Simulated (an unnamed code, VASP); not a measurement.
One calculation of Mg3BiSb, two programs

The input INCAR:

```
PREC = Accurate ; ENCUT = 520
EDIFF = 1E-6 ; ISMEAR = -1
SIGMA = 0.02 ; LREAL = F
LASPH = T ; NELM = 100
ALGO = Normal ; ISIF = 2
LWAVE = F ; LCHARG = F
GGA = PE ; NBANDS = 21
```

Contents of KPOINTS:

```
regular mesh
0
Gamma
  6 6 4
```

POSCAR

```
Mg3BiSb
1.0
    4.5587460868      0.0000000000      0.0000000000
   -2.2793730434      3.9479899206      0.0000000000
    0.0000000000      0.0000000000      7.1995183497
Mg Sb Bi
3 1 1
Direct
    0.0000000000      0.0000000000      0.0056903619
    0.3333333333      0.6666666667      0.3652097294
    0.6666666667      0.3333333333      0.6252014709
    0.6666666667      0.3333333333      0.2248053947
    0.3333333333      0.6666666667      0.7790930431
```

Input for the unnamed code:

```yaml
crystal:
  lattice:
    - [4.5587460868, 0.0, 0.0]
    - [-2.2793730434, 3.9479899206, 0.0]
    - [0.0, 0.0, 7.1995183497]
  atoms:
    - { symbol: Mg, position: [0.0, 0.0, 0.0056903619] }
    - { symbol: Mg, position: [0.3333333333, 0.6666666667, 0.3652097294] }
    - { symbol: Mg, position: [0.6666666667, 0.3333333333, 0.6252014709] }
    - { symbol: Sb, position: [0.6666666667, 0.3333333333, 0.2248053947] }
    - { symbol: Bi, position: [0.3333333333, 0.6666666667, 0.7790930431] }
kpoints:
  mp_grid: { grid: [6, 6, 4] }
hamiltonian:
  xc: pbe
scf:
  occupations: { method: fermi_dirac, width: 0.02 }
  n_extra_bands: 5
output:
  forces: true
  stress: true
  eigenvalues: true
```

Alike in both runs: task single point; functional PBE; k mesh 6 × 6 × 4; occupations fermi-dirac, width 0.02 eV; no spin polarisation.

|  | VASP | unnamed code |
| --- | --- | --- |
| version | VASP 6.6.1 | unnamed code |
| potentials or method | VASP PAW PBE potentials, release 64 (Mg, Sb, Bi_d) | plane waves, PAW |
| plane-wave cutoff (eV) | 520 | 420 |
| valence electrons in the cell | 26 | 60 |

The unnamed code gave:

| Property | Result |
| --- | --- |
| pressure (GPa) | 2.9 |
| rms of the force components (eV/Å) | 0.047 |

Problem. Which values does VASP return?

Solution. Pressure (GPa): 2.8; rms of the force components (eV/Å): 0.051.

Atom by atom the forces differ by 0.007 eV/Å (rms over components). VASP's potentials hold 26 valence electrons a cell and the unnamed code's 60, so a difference there can come from the potentials and not from the codes.

Spin-orbit coupling is off throughout.

Run times:

- unnamed code: 5.2 s of wall time on 2 threads of an Arm Neoverse V1, started by `dft run input.yaml --threads 2 --pin off --max-ram 3686MiB --backend cpu --events-out ev --progress --plain --runs-dir out`.

Each run was timed once on a shared host, so it is rough. A time includes anything else that the run computed. The unnamed code was a development build. These times show the scale of the cost.
